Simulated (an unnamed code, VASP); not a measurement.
One calculation of C, two programs

Contents of INCAR:

```
SYSTEM = C
  ALGO = Normal
  EDIFF = 1E-6
  ENCUT = 910
  GGA = CA
  GGA_COMPAT = .FALSE.
  ISIF = 2
  ISMEAR = 0
  LASPH = .TRUE.
  LCHARG = .FALSE.
  LREAL = .FALSE.
  LWAVE = .FALSE.
  NBANDS = 11
  NELM = 120
  PREC = Accurate
  SIGMA = 0.05
```

KPOINTS

```
k-points
0
G
  12 12 12
  0 0 0
```

Contents of POSCAR:

```
C
1.0
    0.0000000000      1.8086696381      1.7234812981
    1.8086696381      0.0000000000      1.7234812981
    1.8086696381      1.8086696381      0.0000000000
C
2
Direct
    0.5000000000      0.5000000000      0.5000000000
    0.7500000000      0.7500000000      0.7500000000
```

Input for the unnamed code:

```yaml
crystal:
  lattice:
    - [0.0, 1.8086696381, 1.7234812981]
    - [1.8086696381, 0.0, 1.7234812981]
    - [1.8086696381, 1.8086696381, 0.0]
  atoms:
    - { symbol: C, position: [0.5, 0.5, 0.5] }
    - { symbol: C, position: [0.75, 0.75, 0.75] }
basis:
  ecutwfc: 520.0
kpoints:
  mp_grid: { grid: [12, 12, 12] }
hamiltonian:
  xc: lda
  pseudopotentials: { kind: paw, paw: { folder: soft_1 } }
scf:
  occupations: { method: gaussian, width: 0.05 }
output:
  forces: true
  stress: true
  eigenvalues: true
```

Alike in both runs: task single point; functional LDA; k mesh 12 × 12 × 12; occupations gaussian, width 0.05 eV; no spin polarisation.

```csv
,VASP,unnamed code
version,VASP 6.6.1,unnamed code
potentials or method,"VASP PAW LDA potentials, release 64 (C_h), cutoff 910 eV","scalar-relativistic, plane waves, PAW"
valence electrons in the cell,8,8
```

The unnamed code gave:

```
gap on the k mesh at the Fermi level (eV) : 2.95
least direct gap on the mesh (eV)         : 4.73
```

Q: What did VASP give for the same quantities?

A: gap on the k mesh at the Fermi level (eV): 2.94; least direct gap on the mesh (eV): 4.73.

LDA's correlation is that of Perdew and Zunger in VASP and of Perdew and Wang (1992) in the unnamed code.

Noted on VASP's run: the cutoff is short for stress, so the pressure is rough.

Cost of the runs:

|  | unnamed code | VASP |
| --- | --- | --- |
| wall time | 1.1 s | not given |
| run on | 1 thread | 1 core |
| processor | Arm Neoverse V2 | AMD EPYC 7R43 (Zen 3) |
| launch command | `dft run input.yaml --threads 1 --pin off --max-ram 2048MiB --backend cpu --events-out ev --progress --plain --runs-dir out` | `mpirun -np 1 vasp_std > vasp.out` |

Each time is that of a single run on a shared host, so it is rough. A run may also have computed things that aren't shown. The unnamed code was a development build. These times show the scale of the cost.
